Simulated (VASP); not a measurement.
# MnS (P6_3mc) in VASP: further runs

The runs below take MnS through single point, with PBE, PBE0, PBEsol.

Everything below comes from runs of VASP 6.6.1. Logs are shortened: lines on timing, memory, paths and dates and some standing lists are left out, and cuts for length are marked.

**1. The cell of the first run**

It takes space group P6_3mc (No. 186, hexagonal). Conventional cell: a = 3.954 Å, b = 3.954 Å, c = 6.343 Å, α = 90.00°, β = 90.00°, γ = 120.00°. Mn (site symmetry 3m) has 4 S at 2.36 to 2.42 Å within 3.1 Å. S (site symmetry 3m) has 4 Mn at 2.36 to 2.42 Å within 3.1 Å.

**2. Single point, PBE, collinear spin, ferromagnetic start**

File INCAR:

```
  PREC = Accurate
  ENCUT = 680
  EDIFF = 1E-6
  ISMEAR = -1
  SIGMA = 0.05
  LREAL = F
  LASPH = T
  NELM = 200
  ALGO = Normal
  ISIF = 2
  LWAVE = F
  LCHARG = F
  ISPIN = 2
  MAGMOM = 6 6 0 0
  LORBIT = 11
  NUPDOWN = 12.0
  LMAXMIX = 4
  GGA = PE
  NBANDS = 33
  GGA_COMPAT = F
```

File KPOINTS:

```
Automatic mesh
0
Gamma
  7 7 4
```

File POSCAR:

```
MnS
1.0
    3.9535769233      0.0000000000      0.0000000000
   -1.9767884617      3.4238980514      0.0000000000
    0.0000000000      0.0000000000      6.3425288600
Mn S
2 2
Direct
    0.6666666667      0.3333333333      0.4988446700
    0.3333333333      0.6666666667      0.9988446700
    0.3333333333      0.6666666667      0.6261543000
    0.6666666667      0.3333333333      0.1261543000
```

Potentials or basis: VASP PAW PBE potentials, release 64 (Mn_sv, S).

Command:

```console
cat potpaw_PBE.64/Mn_sv/POTCAR potpaw_PBE.64/S/POTCAR > POTCAR
mpirun -np 1 vasp_std > vasp.out
```

OUTCAR:

```text
PREC = Accurate
   ENCUT = 680
   EDIFF = 1E-6
   ISMEAR = -1
   LREAL = F
   LASPH = T
   NELM = 200
   ISIF = 2
   ISPIN = 2
   LORBIT = 11
   NUPDOWN = 12.0
   GGA = PE

 ion  position               nearest neighbor table
   1  0.667  0.333  0.499-   4 2.36   3 2.42   3 2.42   3 2.42
   2  0.333  0.667  0.999-   3 2.36   4 2.42   4 2.42   4 2.42
   3  0.333  0.667  0.626-   2 2.36   1 2.42   1 2.42   1 2.42
   4  0.667  0.333  0.126-   1 2.36   2 2.42   2 2.42   2 2.42

  LATTYP: Found a hexagonal cell.
 ALAT       =     3.9535769233
 C/A-ratio  =     1.6042507792

  Lattice vectors:

 A1 = (   3.9535769233,   0.0000000000,   0.0000000000)
 A2 = (  -1.9767884617,   3.4238980514,   0.0000000000)
 A3 = (   0.0000000000,   0.0000000000,   6.3425288600)

Analysis of symmetry for initial positions (statically):
=====================================================================
 Subroutine PRICEL returns:
 Original cell was already a primitive cell.

 Routine SETGRP: Setting up the symmetry group for a
 hexagonal supercell.

 Subroutine GETGRP returns: Found 12 space group operations
 (whereof  6 operations were pure point group operations)
 out of a pool of 24 trial point group operations.

The static configuration has the point symmetry C_3v.
 The point group associated with its full space group is C_6v.

Analysis of symmetry for dynamics (positions and initial velocities):
=====================================================================
 Subroutine PRICEL returns:
 Original cell was already a primitive cell.

 Routine SETGRP: Setting up the symmetry group for a
 hexagonal supercell.

 Subroutine GETGRP returns: Found 12 space group operations
 (whereof  6 operations were pure point group operations)
 out of a pool of 24 trial point group operations.

The dynamic configuration has the point symmetry C_3v.
 The point group associated with its full space group is C_6v.

Analysis of structural, dynamic, and magnetic symmetry:
=====================================================================
 Subroutine PRICEL returns:
 Original cell was already a primitive cell.

 Routine SETGRP: Setting up the symmetry group for a
 hexagonal supercell.

 Subroutine GETGRP returns: Found 12 space group operations
 (whereof  6 operations were pure point group operations)
 out of a pool of 24 trial point group operations.

The overall configuration has the point symmetry C_3v.
 The point group associated with its full space group is C_6v.

 Subroutine INISYM returns: Found 12 space group operations
 (whereof  6 operations are pure point group operations),
 and found     1 'primitive' translations

----------------------------------------------------------------------------------------

                                     Primitive cell

  volume of cell :      85.8566

  direct lattice vectors                    reciprocal lattice vectors
     3.953576923  0.000000000  0.000000000     0.252935511  0.146032385  0.000000000
    -1.976788462  3.423898051  0.000000000     0.000000000  0.292064771  0.000000000
     0.000000000  0.000000000  6.342528860     0.000000000  0.000000000  0.157665818

  length of vectors
     3.953576923  3.953576923  6.342528860     0.292064771  0.292064771  0.157665818

  position of ions in fractional coordinates (direct lattice)
     0.666666667  0.333333333  0.498844670
     0.333333333  0.666666667  0.998844670
     0.333333333  0.666666667  0.626154300
     0.666666667  0.333333333  0.126154300

  ion indices of the primitive-cell ions
   primitive index   ion index
                 1           1
                 2           2
                 3           3
                 4           4

----------------------------------------------------------------------------------------

 KPOINTS: Automatic mesh

Automatic generation of k-mesh.
 Grid dimensions read from file:
 generate k-points for:    7    7    4

 Generating k-lattice:

  Cartesian coordinates                     Fractional coordinates (reciprocal lattice)
     0.036133644  0.020861769  0.000000000     0.142857143  0.000000000  0.000000000
     0.000000000  0.041723539  0.000000000     0.000000000  0.142857143  0.000000000
     0.000000000  0.000000000  0.039416454     0.000000000  0.000000000  0.250000000

  Length of vectors
     0.041723539  0.041723539  0.039416454

  Shift w.r.t. Gamma in fractional coordinates (k-lattice)
     0.000000000  0.000000000  0.000000000

 Subroutine IBZKPT returns following result:
 ===========================================

 Found     24 irreducible k-points:

 Following reciprocal coordinates:
            Coordinates               Weight
  0.000000  0.000000  0.000000      1.000000
  0.142857  0.000000  0.000000      6.000000
  0.285714  0.000000  0.000000      6.000000
  0.428571  0.000000  0.000000      6.000000
  0.142857  0.142857  0.000000      6.000000
  0.285714  0.142857  0.000000     12.000000
[... 16 lines left out ...]
  0.428571  0.142857  0.500000      6.000000
  0.285714  0.285714  0.500000      6.000000
   k-points           NKPTS =     24   k-points in BZ     NKDIM =     24   number of bands    NBANDS=     33
   number of dos      NEDOS =    301   number of ions     NIONS =      4
   total plane-waves  NPLWV =  69984
   dimension x,y,z NGX =    36 NGY =   36 NGZ =   54
   dimension x,y,z NGXF=    72 NGYF=   72 NGZF=  108
   ions per type =               2   2
   NGX,Y,Z   is equivalent  to a cutoff of  15.14, 15.14, 14.15 a.u.
   NGXF,Y,Z  is equivalent  to a cutoff of  30.28, 30.28, 28.31 a.u.
 SYSTEM =  unknown system
   PREC   = accura    normal or accurate (medium, high low for compatibility)
   ISTART =      0    job   : 0-new  1-cont  2-samecut
   ICHARG =      2    charge: 1-file 2-atom 10-const
   ISPIN  =      2    spin polarized calculation?
   LNONCOLLINEAR =      F non collinear calculations
   LSORBIT =      F    spin-orbit coupling
   LASPH  =      T    aspherical Exc in radial PAW
   ENCUT  =  680.0 eV  49.98 Ry    7.07 a.u.   8.41  8.41 13.49*2*pi/ulx,y,z
   NELM   =    200;   NELMIN=  2; NELMDL= -5     # of ELM steps
   EDIFF  = 0.1E-05   stopping-criterion for ELM
   LREAL  =      F    real-space projection
   EDIFFG = 0.1E-04   stopping-criterion for IOM
   NSW    =      0    number of steps for IOM
   IBRION =     -1    ionic relax: 0-MD 1-quasi-New 2-CG
   NFREE  =      0    steps in history (QN), initial steepest desc. (CG)
   ISIF   =      2    stress and relaxation
   ISYM   =      2    0-nonsym 1-usesym 2-fastsym
   POTIM  = 0.5000    time-step for ionic-motion
   TEBEG  =    0.0;   TEEND  =   0.0 temperature during run
   PSTRESS=    0.0 pullay stress
   NELECT =      42.0000    total number of electrons
   NUPDOWN=      12.0000    fix difference up-down
   EMIN   =  10.00;   EMAX   =-10.00  energy-range for DOS
   EFERMI =   0.00;   METHOD = LEGACY
   ISMEAR =    -1;   SIGMA  =   0.05  broadening in eV -4-tet -1-fermi 0-gaus
   EFERMI_NEDOS =   21; number of points for ismear=-14 and -15
   IALGO  =     38    algorithm
   IMIX   =      4    mixing-type and parameters
     AMIX     =   0.40;   BMIX     =  1.00
     AMIX_MAG =   1.60;   BMIX_MAG =  1.00
  volume/ion in A,a.u.               =      21.46       144.85
  Fermi-wavevector in a.u.,A,eV,Ry     =   1.289932  2.437618 22.639063  1.663924
  Thomas-Fermi vector in A             =   2.421794
   LORBIT       =     11    0 simple, 1 ext, 2 COOP (PROOUT), +10 PAW based schemes
   GGA     = PE    functional components
   LHFCALC =     F    Hartree Fock is set to
   AEXX    =    0.0000 exact exchange contribution
   IVDW    =     0    specifies the selected vdW correction
   LEPSILON=     F    determine dielectric tensor
   LRPA    =     F    only Hartree local field effects (RPA)
 spin polarized calculation
  energy-cutoff  :      680.00
  volume of cell :       85.86
 maximum number of plane-waves:      3495
 NGX is ok and might be reduce to    36

 number of electron      41.9999987 magnetization      11.9999994

 Free energy of the ion-electron system (eV)
  ---------------------------------------------------
  ext. energy  EPLUGINS =         0.00000000
  ---------------------------------------------------
  free energy    TOTEN  =       -22.05029483 eV

  energy without entropy =      -21.97860922  energy(sigma->0) =      -22.01445203

 E-fermi :   2.2083     XC(G=0):  -9.5638

 val. band max:        8.8007209617   @ k =   0.4286   0.1429   0.5000
 cond. band min:       2.2118892811   @ k =   0.0000   0.0000   0.2500
 fundamental gap:     -6.5888316806
 Fermi energy:         8.8541946412

 spin component 1

 k-point     1 :       0.0000    0.0000    0.0000
  band No.  band energies     occupation
      1     -76.6548      1.00000
      2     -76.6546      1.00000
      3     -45.3995      1.00000
      4     -45.3954      1.00000
      5     -45.3951      1.00000
      6     -45.3951      1.00000
[... 25 lines left out ...]
     32      12.2064      0.00000
     33      12.2116      0.00000

 k-point     2 :       0.1429    0.0000    0.0000
  band No.  band energies     occupation
      1     -76.6548      1.00000
      2     -76.6546      1.00000
      3     -45.3993      1.00000
      4     -45.3956      1.00000
      5     -45.3955      1.00000
      6     -45.3953      1.00000
[... 25 lines left out ...]
     32      11.9448      0.00000
     33      12.2182      0.00000
[... 754 lines left out ...]
     32      11.6274      0.00000
     33      13.4910      0.00000

 k-point    24 :       0.2857    0.2857    0.5000
  band No.  band energies     occupation
      1     -76.6546      1.00000
      2     -76.6546      1.00000
      3     -45.3982      1.00000
      4     -45.3982      1.00000
      5     -45.3963      1.00000
      6     -45.3963      1.00000
[... 25 lines left out ...]
     32      11.4193      0.00000
     33      13.2306      0.00000
 Fermi energy:         2.2083258890

 spin component 2

 k-point     1 :       0.0000    0.0000    0.0000
  band No.  band energies     occupation
      1     -71.8133      1.00000
      2     -71.8130      1.00000
      3     -40.6515      1.00000
      4     -40.6457      1.00000
      5     -40.6375      1.00000
      6     -40.6375      1.00000
[... 25 lines left out ...]
     32      13.6688      0.00000
     33      13.6706      0.00000

 k-point     2 :       0.1429    0.0000    0.0000
  band No.  band energies     occupation
      1     -71.8132      1.00000
      2     -71.8130      1.00000
      3     -40.6512      1.00000
      4     -40.6459      1.00000
      5     -40.6383      1.00000
      6     -40.6379      1.00000
[... 25 lines left out ...]
     32      13.4648      0.00000
     33      13.9544      0.00000
[... 754 lines left out ...]
     32      13.2517      0.00000
     33      14.9220      0.00000

 k-point    24 :       0.2857    0.2857    0.5000
  band No.  band energies     occupation
      1     -71.8130      1.00000
      2     -71.8130      1.00000
      3     -40.6486      1.00000
      4     -40.6486      1.00000
      5     -40.6399      1.00000
      6     -40.6399      1.00000
[... 25 lines left out ...]
     32      13.0588      0.00000
     33      14.6120      0.00000

------------------------ aborting loop because EDIFF is reached ----------------------------------------

  FORCE on cell =-STRESS in cart. coord.  units (eV):
  Direction    XX          YY          ZZ          XY          YZ          ZX
  --------------------------------------------------------------------------------------
  -------------------------------------------------------------------------------------
  Total        6.7591136      6.7591136      7.9763219     -0.0000000     -0.0000000      0.0000000
  in kB      126.1324570    126.1324570    148.8468970     -0.0000000     -0.0000000      0.0000000
  external PRESSURE =     133.7039370 kB  Pullay stress =       0.0000000 kB

 VOLUME and BASIS-vectors are now :
 -----------------------------------------------------------------------------
  energy-cutoff  :      680.00
  volume of cell :       85.86
      direct lattice vectors                 reciprocal lattice vectors
     3.953576923  0.000000000  0.000000000     0.252935511  0.146032385  0.000000000
    -1.976788462  3.423898051  0.000000000     0.000000000  0.292064771  0.000000000
     0.000000000  0.000000000  6.342528860     0.000000000  0.000000000  0.157665818

 POSITION                                       TOTAL-FORCE (eV/Angst)
 -----------------------------------------------------------------------------------
      1.97679      1.14130      3.16394        -0.000000      0.000000      0.303117
     -0.00000      2.28260      6.33520         0.000000      0.000000      0.303117
     -0.00000      2.28260      3.97140         0.000000     -0.000000     -0.303117
      1.97679      1.14130      0.80014        -0.000000      0.000000     -0.303117
 -----------------------------------------------------------------------------------
    total drift:                               -0.000001      0.000001      0.000110

  FREE ENERGIE OF THE ION-ELECTRON SYSTEM (eV)
  ---------------------------------------------------
  free  energy   TOTEN  =       -22.0502948329 eV

  energy  without entropy=      -21.9786092199  energy(sigma->0) =      -22.01445203

 total charge

# of ion       s       p       d       tot
------------------------------------------
    1        2.186   6.030   4.570  12.786
    2        2.186   6.030   4.570  12.786
    3        1.372   2.343   0.000   3.716
    4        1.372   2.343   0.000   3.716
--------------------------------------------------
tot          7.116  16.748   9.139  33.003

 magnetization (x)

# of ion       s       p       d       tot
------------------------------------------
    1        0.068   0.044   4.158   4.271
    2        0.068   0.044   4.158   4.271
    3        0.066   0.365   0.000   0.430
    4        0.066   0.365   0.000   0.430
--------------------------------------------------
tot          0.268   0.818   8.316   9.402
```

Run time: 7.2 min. Hardware: 1 thread of AMD EPYC, shared host; peak memory 0.34 GiB.

What came out:

```yaml
Free_energy: -22.0503 eV
Pressure: 13.4 GPa
Largest_force: 0.303 eV/Å
Net_moment: 12.00 μB per cell
Site_moments: Mn +4.27; S +0.43 μB
Valence_electrons_inside_the_program's_atomic_spheres: Mn 12.79; S 3.72
```

Forces on the atoms (eV/Å):
```
Mn   0.000  0.000  0.303
Mn   0.000  0.000  0.303
S    0.000  0.000 -0.303
S    0.000  0.000 -0.303
```

Caveat: the cell stands under pressure; the total moment is fixed, so each spin has its own Fermi level and the state may be an excited one; the run started ferromagnetic, and an antiferromagnetic order may lie lower in energy.

[end of part 1 of 2]
